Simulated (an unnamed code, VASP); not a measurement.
**One calculation of BaCaTe2, two programs**

Contents of POSCAR:

```
BaCaTe2
1.0
    2.3498937408      1.3567117838      7.7004957072
   -2.3498937408      1.3567117838      7.7004957072
    0.0000000000     -2.7134235676      7.7004957072
Ca Ba Te
1 1 2
Direct
    1.0000000000      0.0000000000      0.0000000000
    0.5000000000      0.5000000000      0.5000000000
    0.2584844463      0.2584844463      0.2584844463
    0.7415155537      0.7415155537      0.7415155537
```

INCAR.step1

```
ALGO = Normal ; EDIFF = 1E-4
ENCUT = 520 ; GGA = PE
ISMEAR = 0 ; LASPH = T
LCHARG = F ; LREAL = F
LWAVE = T ; NBANDS = 24
NELM = 80 ; PREC = Accurate
SIGMA = 0.01
```

INCAR.step2

```
ALGO = Normal ; EDIFF = 1E-6
ENCUT = 520 ; ISIF = 2
ISMEAR = 0 ; ISTART = 1
LASPH = T ; LCHARG = F
LMIXTAU = T ; LREAL = F
LWAVE = F ; METAGGA = R2SCAN
NBANDS = 24 ; NELM = 80
PREC = Accurate ; SIGMA = 0.01
```

KPOINTS

```
k-points
0
Gamma
  6 6 6
```

Input for the unnamed code:

```yaml
crystal:
  lattice:
    - [2.3498937408, 1.3567117838, 7.7004957072]
    - [-2.3498937408, 1.3567117838, 7.7004957072]
    - [0.0, -2.7134235676, 7.7004957072]
  atoms:
    - { symbol: Ca, position: [1.0, 0.0, 0.0] }
    - { symbol: Ba, position: [0.5, 0.5, 0.5] }
    - { symbol: Te, position: [0.2584844463, 0.2584844463, 0.2584844463] }
    - { symbol: Te, position: [0.7415155537, 0.7415155537, 0.7415155537] }
kpoints:
  mp_grid: { grid: [6, 6, 6] }
hamiltonian:
  xc: r2scan
scf:
  occupations: { method: fixed }
  n_extra_bands: 5
output:
  forces: true
  stress: true
  eigenvalues: true
```

Alike in both runs: task single point; functional r2SCAN; k mesh 6 × 6 × 6; no spin polarisation.

|  | VASP | unnamed code |
| --- | --- | --- |
| version | VASP 6.6.1 | unnamed code |
| potentials or method | VASP PAW PBE potentials, release 64 (Ca_sv, Ba_sv, Te) | plane waves, PAW |
| plane-wave cutoff (eV) | 520 | 500 |
| occupations | gaussian, width 0.01 eV | fixed |
| valence electrons in the cell | 32 | 52 |

|  | VASP | unnamed code | unnamed code less VASP |
| --- | --- | --- | --- |
| gap on the k mesh at the Fermi level (eV) | 1.72 | 1.78 | +0.056 |
| pressure (GPa) | 1.5 | 1.1 | -0.32 |
| rms of the force components (eV/Å) | 0.024 | 0.007 | -0.0162 |

VASP's potentials were made for PBE, not for r2SCAN. Atom by atom the forces differ by 0.016 eV/Å (rms over components). VASP's potentials hold 32 valence electrons a cell and the unnamed code's 52, so a difference there can come from the potentials and not from the codes.

Neither program's run includes spin-orbit coupling.

Time and hardware:

- unnamed code: 19 s of wall time on 2 threads of an Arm Neoverse N1, started by `dft run input.yaml --threads 2 --pin off --max-ram 2764MiB --backend cpu --events-out ev --progress --plain --runs-dir out`.

Each time is that of a single run on a host shared with other jobs, which can slow it. A time includes anything else that the run computed. The unnamed code was a development build. These times show the scale of the cost.
